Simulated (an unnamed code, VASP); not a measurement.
**Two plane-wave programs on MoS2**

```
S Mo
1.0
     3.15462    0.00000    0.00000
    -1.57731    2.73198    0.00000
     0.00000    0.00000   23.13552
S Mo
2 1
Cartesian
  1.5773 0.9107 10.0000
  1.5773 0.9107 13.1355
  0.0000 1.8213 11.5677
```

Alike in both runs: task relaxation of the atoms; functional PBE; dispersion D3(BJ); k mesh 9 × 9 × 1; occupations gaussian, width 0.05 eV; no spin polarisation.

|  | VASP | unnamed code |
| --- | --- | --- |
| version | VASP 6.6.1 | unnamed code |
| potentials or method | VASP PAW PBE potentials, release 64 (S, Mo_sv) | scalar-relativistic, plane waves, PAW |
| plane-wave cutoff (eV) | 520 | 420 |
| valence electrons in the cell | 26 | 26 |

```tsv
	VASP	unnamed code	unnamed code less VASP
gap on the k mesh at the Fermi level, each at its own relaxed structure (eV)	1.78	1.78	-0.004
```

Noted on VASP's run: the relaxation stopped at its first step, so nothing moved.

How long it took:

|  | VASP | unnamed code |
| --- | --- | --- |
| wall time | not given | 6.3 s |
| run on | 1 core | 1 thread |
| processor | AMD EPYC 9R45 (Zen 5) | Intel Xeon 6975P-C (Granite Rapids) |
| launch command | `mpirun -np 1 vasp_std > vasp.out` | `dft run input.yaml --threads 1 --pin off --max-ram 2211MiB --backend cpu --events-out ev --progress --plain --runs-dir out` |

Each run was timed once on a shared host, so it is rough. The unnamed code's time covers its whole relaxation, of 2 steps. The unnamed code was a development build.
